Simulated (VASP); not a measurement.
# Ca2Se (R3m) in VASP: relaxation of cell and atoms with PBE

Aim: the relaxation of cell and atoms of Ca2Se with PBE.

All numbers are computed with VASP 6.6.1; they aren't measurements. Logs are shortened: lines on timing, memory, paths and dates and some standing lists are left out, and cuts for length are marked.

## 1. The cell of the first run

It takes space group R3m (No. 160, trigonal). The conventional cell has a = 4.062 Å, b = 4.062 Å, c = 20.727 Å, α = 90.00°, β = 90.00°, γ = 120.00°. Ca (site symmetry 3m) has 3 Se at 2.97 Å and 10 Ca at 3.68 to 4.06 Å within 4.1 Å. Ca (site symmetry 3m) has 3 Se at 2.99 Å and 10 Ca at 3.68 to 4.06 Å within 4.1 Å. Within 3.9 Å of Se (site symmetry 3m) lie 6 Ca at 2.97 to 2.99 Å.

## 2. Relaxation of cell and atoms, PBE

INCAR reads:

```
PREC = Accurate
ENCUT = 600
EDIFF = 1E-7
ISMEAR = 0
SIGMA = 0.1
LREAL = F
LASPH = T
NELM = 60
ALGO = Normal
ISIF = 3
LWAVE = F
LCHARG = F
GGA = PE
IBRION = 2
NSW = 100
EDIFFG = -0.01
LUSENCCL = F
```

KPOINTS reads:

```
Automatic mesh
0
Gamma
  12 12 12
```

POSCAR reads:

```
Ca2Se
1.0
    2.0311171247      1.1726660187      6.9090517571
   -2.0311171247      1.1726660187      6.9090517571
    0.0000000000     -2.3453320374      6.9090517571
Ca Se
2 1
Direct
    0.5781323011      0.5781323011      0.5781323011
    0.7558060930      0.7558060930      0.7558060930
    0.9996425127      0.9996425127      0.9996425127
```

Potentials or basis: VASP PAW PBE potentials, release 64 (Ca_sv, Se).

Started as:

```console
$ cat potpaw_PBE.64/Ca_sv/POTCAR potpaw_PBE.64/Se/POTCAR > POTCAR
$ mpirun -np 1 vasp_std > vasp.out
```

OUTCAR:

```text
PREC = Accurate
   ENCUT = 600
   EDIFF = 1E-7
   ISMEAR = 0
   LREAL = F
   LASPH = T
   NELM = 60
   ISIF = 3
   GGA = PE
   IBRION = 2
   NSW = 100
   EDIFFG = -0.01

 ion  position               nearest neighbor table
   1  0.578  0.578  0.578-   3 2.97   3 2.97   3 2.97
   2  0.756  0.756  0.756-
   3  1.000  1.000  1.000-   1 2.97   1 2.97   1 2.97

  LATTYP: Found a trigonal (rhomboedric) cell.
 ALAT       =     7.2962715511
 COS(alpha) =     0.8450120432

  Lattice vectors:

 A1 = (   2.0311171247,   1.1726660187,   6.9090517571)
 A2 = (  -2.0311171247,   1.1726660187,   6.9090517571)
 A3 = (   0.0000000000,  -2.3453320374,   6.9090517571)

Analysis of symmetry for initial positions (statically):
=====================================================================
 Subroutine PRICEL returns:
 Original cell was already a primitive cell.

 Routine SETGRP: Setting up the symmetry group for a
 trigonal (rhombohedral) supercell.

 Subroutine GETGRP returns: Found  6 space group operations
 (whereof  6 operations were pure point group operations)
 out of a pool of 12 trial point group operations.

The static configuration has the point symmetry C_3v.

Analysis of symmetry for dynamics (positions and initial velocities):
=====================================================================
 Subroutine PRICEL returns:
 Original cell was already a primitive cell.

 Routine SETGRP: Setting up the symmetry group for a
 trigonal (rhombohedral) supercell.

 Subroutine GETGRP returns: Found  6 space group operations
 (whereof  6 operations were pure point group operations)
 out of a pool of 12 trial point group operations.

The dynamic configuration has the point symmetry C_3v.

 Subroutine INISYM returns: Found  6 space group operations
 (whereof  6 operations are pure point group operations),
 and found     1 'primitive' translations

----------------------------------------------------------------------------------------

                                     Primitive cell

[... 150 lines left out ...]
  Total        0.0815466      0.0815466      0.0058426      0.0000000     -0.0000000      0.0000000
  in kB        1.3232364      1.3232364      0.0948070      0.0000000     -0.0000000      0.0000000
  external PRESSURE =       0.9137600 kB  Pullay stress =       0.0000000 kB

 VOLUME and BASIS-vectors are now :
 -----------------------------------------------------------------------------
  energy-cutoff  :      600.00
  volume of cell :       98.74
      direct lattice vectors                 reciprocal lattice vectors
     2.031117125  1.172666019  6.909051757     0.246169949  0.142126287  0.048245887
    -2.031117125  1.172666019  6.909051757    -0.246169949  0.142126287  0.048245887
     0.000000000 -2.345332037  6.909051757     0.000000000 -0.284252573  0.048245887

 POSITION                                       TOTAL-FORCE (eV/Angst)
 -----------------------------------------------------------------------------------
      0.00000      0.00000     11.98304         0.000000      0.000000     -0.015406
      0.00000      0.00000     15.66571         0.000000      0.000000      0.012693
      0.00000      0.00000     20.71975         0.000000      0.000000      0.002713
 -----------------------------------------------------------------------------------
    total drift:                                0.000000     -0.000000     -0.000178

  FREE ENERGIE OF THE ION-ELECTRON SYSTEM (eV)
  ---------------------------------------------------
  free  energy   TOTEN  =       -10.9762213311 eV

  energy  without entropy=      -10.9723951034  energy(sigma->0) =      -10.97430822

--------------------------------------- Ionic step        2  -------------------------------------------

 number of electron      26.0000001 magnetization

 Free energy of the ion-electron system (eV)
  ---------------------------------------------------
  ext. energy  EPLUGINS =         0.00000000
  ---------------------------------------------------
  free energy    TOTEN  =       -10.97635709 eV

  energy without entropy =      -10.97256800  energy(sigma->0) =      -10.97446254

 E-fermi :   3.1205     XC(G=0):  -8.3136

 val. band max:        3.1115041078   @ k =  -0.4167   0.5000   0.4167
 cond. band min:       3.1296038435   @ k =  -0.3333   0.1667   0.1667
 fundamental gap:      0.0180997357
 Fermi energy:         3.1204887663

 k-point     1 :       0.0000    0.0000    0.0000
  band No.  band energies     occupation
      1     -38.9744      2.00000
      2     -38.9614      2.00000
      3     -20.0303      2.00000
      4     -19.9492      2.00000
      5     -19.9492      2.00000
      6     -19.9461      2.00000
[... 457 lines left out ...]
      4     -20.0145      2.00000
      5     -19.9829      2.00000
      6     -19.9798      2.00000
[... 9 lines left out ...]
     16       4.7030      0.00000
     17       5.2903      0.00000

 [... further k-points ...]

------------------------ aborting loop because EDIFF is reached ----------------------------------------

  FORCE on cell =-STRESS in cart. coord.  units (eV):
  Direction    XX          YY          ZZ          XY          YZ          ZX
  --------------------------------------------------------------------------------------
  -------------------------------------------------------------------------------------
  Total        0.0151932      0.0151932     -0.0299136      0.0000000      0.0000000     -0.0000000
  in kB        0.2458673      0.2458673     -0.4840840      0.0000000      0.0000000     -0.0000000
  external PRESSURE =       0.0025502 kB  Pullay stress =       0.0000000 kB

 VOLUME and BASIS-vectors are now :
 -----------------------------------------------------------------------------
  energy-cutoff  :      600.00
  volume of cell :       99.01
      direct lattice vectors                 reciprocal lattice vectors
     2.033780613  1.174203784  6.909700895     0.245847559  0.141940155  0.048241355
    -2.033780613  1.174203784  6.909700895    -0.245847559  0.141940155  0.048241355
     0.000000000 -2.348407569  6.909700895     0.000000000 -0.283880309  0.048241355

 POSITION                                       TOTAL-FORCE (eV/Angst)
 -----------------------------------------------------------------------------------
      0.00000      0.00000     11.98342         0.000000      0.000000     -0.003532
      0.00000      0.00000     15.66779         0.000000      0.000000      0.002398
      0.00000      0.00000     20.72182         0.000000      0.000000      0.001134
 -----------------------------------------------------------------------------------
    total drift:                                0.000000     -0.000000     -0.000166

  FREE ENERGIE OF THE ION-ELECTRON SYSTEM (eV)
  ---------------------------------------------------
  free  energy   TOTEN  =       -10.9763570878 eV

  energy  without entropy=      -10.9725679957  energy(sigma->0) =      -10.97446254

 reached required accuracy - stopping structural energy minimisation
```

CONTCAR:

```text
Ca2Se
    1.000000000000000
     2.0337806129107157    1.1742037843354354    6.9097008954003103
    -2.0337806129107157    1.1742037843354354    6.9097008954003103
     0.0000000000000000   -2.3484075686708707    6.9097008954003103
  Ca              Se
     2     1
Direct
     0.5780964424114695    0.5780964424114695    0.5780964424114695
     0.7558356362321218    0.7558356362321218    0.7558356362321218
     0.9996488281564033    0.9996488281564033    0.9996488281564033

  0.00000000E+00  0.00000000E+00  0.00000000E+00
  0.00000000E+00  0.00000000E+00  0.00000000E+00
  0.00000000E+00  0.00000000E+00  0.00000000E+00
```

It took 11 min on 1 × NVIDIA H100 80GB with 1 thread of Intel Xeon Platinum 8481C at 2.70GHz (Sapphire Rapids), shared host; peak memory 1.7 GiB.

Results:

```yaml
Free_energy: -10.9764 eV
Relaxed_volume: 33.00 Å³/atom
Relaxed_cell: a = 7.298 Å, b = 7.298 Å, c = 7.298 Å, α = 32.36°, β = 32.36°, γ = 32.36°
Space_group_after_relaxing_to_0.1_Å: R3m (No. 160)
Energy_gained_by_relaxing: 0.0 meV/atom
Ionic_steps: 2
Pressure_after_relaxing: 0.0 GPa
Largest_force_after_relaxing: 0.004 eV/Å
Band_gap_on_the_k_mesh: zero (bands 13 and 14 overlap by 0.43 eV)
```

Forces in eV/Å, atoms in the order of the input:
```
Ca   0.000  0.000 -0.004
Ca   0.000  0.000  0.002
Se   0.000  0.000  0.001
```

Step by step:
```csv
step,energy change (eV),largest force (eV/Å),pressure (GPa),volume (Å³)
1,0.0000,0.0154,0.09,98.74
2,-0.0001,0.0035,0.00,99.01
```

Final structure:
```cif
data_structure
_symmetry_space_group_name_H-M 'P 1'
_symmetry_Int_Tables_number 1
_cell_length_a 7.2979
_cell_length_b 7.2979
_cell_length_c 7.2979
_cell_angle_alpha 32.363
_cell_angle_beta 32.363
_cell_angle_gamma 32.363
_cell_volume 99.01
loop_
_atom_site_label
_atom_site_type_symbol
_atom_site_fract_x
_atom_site_fract_y
_atom_site_fract_z
_atom_site_occupancy
Ca1 Ca 0.57810 0.57810 0.57810 1
Ca2 Ca 0.75584 0.75584 0.75584 1
Se1 Se 0.99965 0.99965 0.99965 1
```

Caveat: semilocal functionals underestimate gaps, and a narrow one can read as zero.
